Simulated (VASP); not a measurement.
The system is Sc6As.

```
Sc As
1.0
     5.98136    0.00000    0.00000
    -2.99068    5.18001    0.00000
     0.00000    0.00000    4.86792
Sc As
6 1
Cartesian
  4.0139 1.1359 2.4340
  2.9907 2.9082 2.4340
  1.9675 1.1359 2.4340
  -1.0232 4.0441 2.4340
  0.0000 2.2718 2.4340
  1.0232 4.0441 2.4340
  0.0000 0.0000 0.0000
```

The cell was generated, and may not be a known phase.

| Property | Result |
| --- | --- |
| Program | VASP 6.6.1 |
| Task | relaxation of cell and atoms |
| Functional | PBE |
| Potentials or basis | VASP PAW PBE potentials, release 64 (Sc_sv, As) |
| Cutoff | 600 eV |
| k mesh | 3 × 3 × 4 |
| Occupations | gaussian, width 0.2 eV |
| Spin | no spin polarisation |

At the start: pressure 25.6 GPa; volume 21.55 Å³/atom.

Question: How do energy, volume and symmetry change on relaxing?

Answer: Over 14 steps the energy falls by 2705.1 meV/atom and the volume is 22.71 Å³/atom (+5.4 %); space group P6/mmm (No. 191, to 0.1 Å) before and after.

Step by step:
```csv
step,energy change (eV),largest force (eV/Å),pressure (GPa),volume (Å³)
1,0.0000,7.1368,25.65,150.83
2,-12.5119,1.9927,-4.45,229.03
3,-12.8350,1.7923,-1.77,209.78
4,-15.3935,1.2509,-3.99,204.13
5,-16.3405,0.5102,0.12,165.70
6,-17.8092,0.4617,-5.45,191.76
7,-18.0714,0.4529,-2.77,174.36
8,-18.4440,0.0544,-5.24,184.95
9,-18.4870,0.1320,-5.07,183.59
10,-18.8194,0.3598,1.41,155.13
11,-18.8655,0.3076,-0.63,161.62
12,-18.9318,0.1086,0.04,158.96
13,-18.9323,0.1021,0.07,158.90
14,-18.9359,0.0227,0.04,159.00
```

Final structure:
```yaml
crystal:
  lattice:
    - [7.89365, 0.00000, 0.00000]
    - [-3.94682, 6.83610, 0.00000]
    - [0.00000, 0.00000, 2.94653]
  atoms:
    - { symbol: Sc, position: [0.79403, 0.20597, 0.50000] }
    - { symbol: Sc, position: [0.79403, 0.58806, 0.50000] }
    - { symbol: Sc, position: [0.41194, 0.20597, 0.50000] }
    - { symbol: Sc, position: [0.20597, 0.79403, 0.50000] }
    - { symbol: Sc, position: [0.20597, 0.41194, 0.50000] }
    - { symbol: Sc, position: [0.58806, 0.79403, 0.50000] }
    - { symbol: As, position: [0.00000, 0.00000, 0.00000] }
```

Caveat: the k points lie up to 0.53 Å⁻¹ apart in the final cell, too coarse for converged energies and pressures of a metal; a cell axis changed by over 15 % at a fixed basis, so the end point is rough.

The PBE cell relaxation behind this (7 atoms in its input) took 51 min of wall time on one MPI rank of Intel Xeon Platinum 8259CL (Skylake/Cascade Lake). Command: `mpirun -np 1 vasp_std > vasp.out`. The host was shared with other jobs, which can slow a run.
